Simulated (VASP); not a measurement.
# PtS2 in VASP: a series of runs, part 2 of 2

VASP 6.6.1. The steps go on from the part before.

## Step 3: Single point, PBE+D3(BJ)

This run uses another cell than the first one.

Input file INCAR:

```
  PREC = Accurate
  ENCUT = 400
  EDIFF = 1E-6
  ISMEAR = 0
  SIGMA = 0.1
  LREAL = F
  LASPH = T
  NELM = 120
  ALGO = Normal
  ISIF = 2
  LWAVE = F
  LCHARG = T
  LDIPOL = T
  IDIPOL = 3
  DIPOL = 0.5 0.5 0.500
  GGA = PE
  IVDW = 12
  LELF = T
  LVHAR = T
  LVACPOTAV = T
  NBANDS = 18
  GGA_COMPAT = F
  NELMDL = -8
```

Input file KPOINTS:

```
regular mesh
0
Gamma
  15 15 1
```

Input file POSCAR:

```
PtS2
1.0
    3.4860000000      0.0000000000      0.0000000000
   -1.7430000000      3.0189645576      0.0000000000
    0.0000000000      0.0000000000     32.0000000000
Pt S
1 2
Direct
    0.0000000000      0.0000000000      0.5000000000
    0.3333333333      0.6666666667      0.5423750000
    0.3333333333      0.6666666667      0.4576250000
```

Potentials or basis: VASP PAW PBE potentials, release 64 (Pt, S).

Run with:

```bash
$ cat potpaw_PBE.64/Pt/POTCAR potpaw_PBE.64/S/POTCAR > POTCAR
$ mpirun -np 1 vasp_std > vasp.out
```

OUTCAR:

```text
PREC = Accurate
   ENCUT = 400
   EDIFF = 1E-6
   ISMEAR = 0
   LREAL = F
   LASPH = T
   NELM = 120
   ISIF = 2
   GGA = PE
   IVDW = 12
   NELMDL = -8
 IVDW          = 12

 ion  position               nearest neighbor table
   1  0.000  0.000  0.500-   2 2.43   3 2.43   2 2.43   3 2.43   2 2.43   3 2.43
   2  0.333  0.667  0.542-   1 2.43   1 2.43   1 2.43   3 2.71
   3  0.333  0.667  0.458-   1 2.43   1 2.43   1 2.43   2 2.71

  LATTYP: Found a hexagonal cell.
 ALAT       =     3.4860000000
 C/A-ratio  =     9.1795754446

  Lattice vectors:

 A1 = (   3.4860000000,   0.0000000000,   0.0000000000)
 A2 = (  -1.7430000000,   3.0189645576,   0.0000000000)
 A3 = (   0.0000000000,   0.0000000000,  32.0000000000)

Analysis of symmetry for initial positions (statically):
=====================================================================
 Subroutine PRICEL returns:
 Original cell was already a primitive cell.

 Routine SETGRP: Setting up the symmetry group for a
 hexagonal supercell.

 Subroutine GETGRP returns: Found 12 space group operations
 (whereof 12 operations were pure point group operations)
 out of a pool of 24 trial point group operations.

The static configuration has the point symmetry D_3h.

[... 171 lines left out ...]
 fundamental gap:      0.0479226489
 Fermi energy:        -3.1383784242

 k-point     1 :       0.0000    0.0000    0.0000
  band No.  band energies     occupation
      1     -18.5219      2.00000
      2     -16.3349      2.00000
      3      -9.8792      2.00000
      4      -8.7799      2.00000
      5      -8.7799      2.00000
      6      -7.9177      2.00000
[... 481 lines left out ...]
      5      -8.6215      2.00000
      6      -7.5176      2.00000
[... 10 lines left out ...]
     17       4.8171      0.00000
     18       4.9305      0.00000

 [... further k-points ...]

------------------------ aborting loop because EDIFF is reached ----------------------------------------

 Edisp (eV)   -0.83265

 E8    (eV) :    -0.3574

  FORCE on cell =-STRESS in cart. coord.  units (eV):
  Direction    XX          YY          ZZ          XY          YZ          ZX
  --------------------------------------------------------------------------------------
  -------------------------------------------------------------------------------------
  Total      -0.20453    -0.20453     0.66287     0.00000     0.00000    -0.00000
  in kB      -0.97304    -0.97304     3.15357     0.00000     0.00000    -0.00000
  external pressure =        0.40 kB  Pullay stress =        0.00 kB

 VOLUME and BASIS-vectors are now :
 -----------------------------------------------------------------------------
  energy-cutoff  :      400.00
  volume of cell :      336.77
      direct lattice vectors                 reciprocal lattice vectors
     3.486000000  0.000000000  0.000000000     0.286861733  0.165619699  0.000000000
    -1.743000000  3.018964558  0.000000000     0.000000000  0.331239397  0.000000000
     0.000000000  0.000000000 32.000000000     0.000000000  0.000000000  0.031250000

 POSITION                                       TOTAL-FORCE (eV/Angst)
 -----------------------------------------------------------------------------------
      0.00000      0.00000     16.00000        -0.000000      0.000000      0.000000
     -0.00000      2.01264     17.35600         0.000000      0.000000      0.253776
     -0.00000      2.01264     14.64400         0.000000      0.000000     -0.253776
 -----------------------------------------------------------------------------------
    total drift:                                0.000000     -0.000000     -0.000000

  FREE ENERGIE OF THE ION-ELECTRON SYSTEM (eV)
  ---------------------------------------------------
  free  energy   TOTEN  =       -14.4870723450 eV

  energy  without entropy=      -14.4743226808  energy(sigma->0) =      -14.48069751

 vacuum level on the upper side and lower side of the slab         1.986         1.986
```

OSZICAR:

```text
N       E                     dE             d eps       ncg     rms          rms(c)
DAV:   1     0.167128893143E+03    0.16713E+03   -0.60946E+03   972   0.702E+02
DAV:   2     0.494096742536E+01   -0.16219E+03   -0.15204E+03  1656   0.146E+02
DAV:   3    -0.142985589915E+02   -0.19240E+02   -0.19076E+02  1232   0.648E+01
DAV:   4    -0.146790227497E+02   -0.38046E+00   -0.37885E+00  1320   0.108E+01
DAV:   5    -0.146867702838E+02   -0.77475E-02   -0.77440E-02  1370   0.154E+00
DAV:   6    -0.146870455948E+02   -0.27531E-03   -0.27528E-03  1388   0.273E-01
DAV:   7    -0.146870551143E+02   -0.95195E-05   -0.95192E-05  1406   0.405E-02
DAV:   8    -0.146870555526E+02   -0.43831E-06   -0.43851E-06  1268   0.752E-03    0.189E+01
DAV:   9    -0.140555678519E+02    0.63149E+00   -0.96708E+00  1226   0.216E+01    0.139E+01
DAV:  10    -0.138746525154E+02    0.18092E+00   -0.38922E+00  1138   0.180E+01    0.507E+00
DAV:  11    -0.136565681070E+02    0.21808E+00   -0.66146E-01  1120   0.630E+00    0.614E-01
DAV:  12    -0.136541376284E+02    0.24305E-02   -0.50095E-02  1300   0.149E+00    0.201E-01
DAV:  13    -0.136543430464E+02   -0.20542E-03   -0.21369E-03  1186   0.324E-01    0.143E-01
DAV:  14    -0.136544166956E+02   -0.73649E-04   -0.27402E-04  1208   0.143E-01    0.868E-02
DAV:  15    -0.136544194544E+02   -0.27588E-05   -0.10155E-04  1162   0.735E-02    0.460E-02
DAV:  16    -0.136544201388E+02   -0.68443E-06   -0.24957E-05  1258   0.346E-02    0.216E-02
DAV:  17    -0.136544211601E+02   -0.10213E-05   -0.11238E-06   978   0.607E-03    0.100E-02
DAV:  18    -0.136544230908E+02   -0.19306E-05   -0.15137E-06   906   0.606E-03    0.274E-03
DAV:  19    -0.136544237959E+02   -0.70515E-06   -0.42226E-07   974   0.520E-03
   1 F= -.14487072E+02 E0= -.14480698E+02  d E =-.127497E-01
```

stdout:

```text
POSCAR found type information on POSCAR PtS
 POSCAR found :  2 types and       3 ions
 scaLAPACK will be used
 LDA part: xc-table for (Slater+PW92), standard interpolation
 POSCAR, INCAR and KPOINTS ok, starting setup
 FFT: planning ... GRIDC
 FFT: planning ... GRID_SOFT
 FFT: planning ... GRID
 WAVECAR not read
 entering main loop
 -----------------------------------------------------------------------------
|                                                                             |
|           W    W    AA    RRRRR   N    N  II  N    N   GGGG   !!!           |
|           W    W   A  A   R    R  NN   N  II  NN   N  G    G  !!!           |
|           W    W  A    A  R    R  N N  N  II  N N  N  G       !!!           |
|           W WW W  AAAAAA  RRRRR   N  N N  II  N  N N  G  GGG   !            |
|           WW  WW  A    A  R   R   N   NN  II  N   NN  G    G                |
|           W    W  A    A  R    R  N    N  II  N    N   GGGG   !!!           |
|                                                                             |
|     Did not find any points to average over, which means that no vacuum     |
|     field-free region was found. Please increase the size of  your cell     |
|     in the dimension of the dipole correction to obtain accurate            |
|     workfunction values.                                                    |
|                                                                             |
 -----------------------------------------------------------------------------
```

It took 2.1 min on 1 thread of Intel Xeon (Emerald Rapids), shared host; peak memory 0.39 GiB.

Results:

```
Free energy                : -14.4871 eV
Largest force              : 0.254 eV/Å
Band gap on the k mesh     : zero (bands 11 and 12 overlap by 0.54 eV)
Dispersion energy per atom : -0.278 eV
```

Forces in eV/Å, atoms in the order of the input:
```
Pt   0.000  0.000  0.000
S    0.000  0.000  0.254
S    0.000  0.000 -0.254
```

Caveat: spin-orbit coupling is left out, which moves the levels of the heavy elements.

The gap in the log of VASP goes by the Fermi energy; the results here count the filled bands.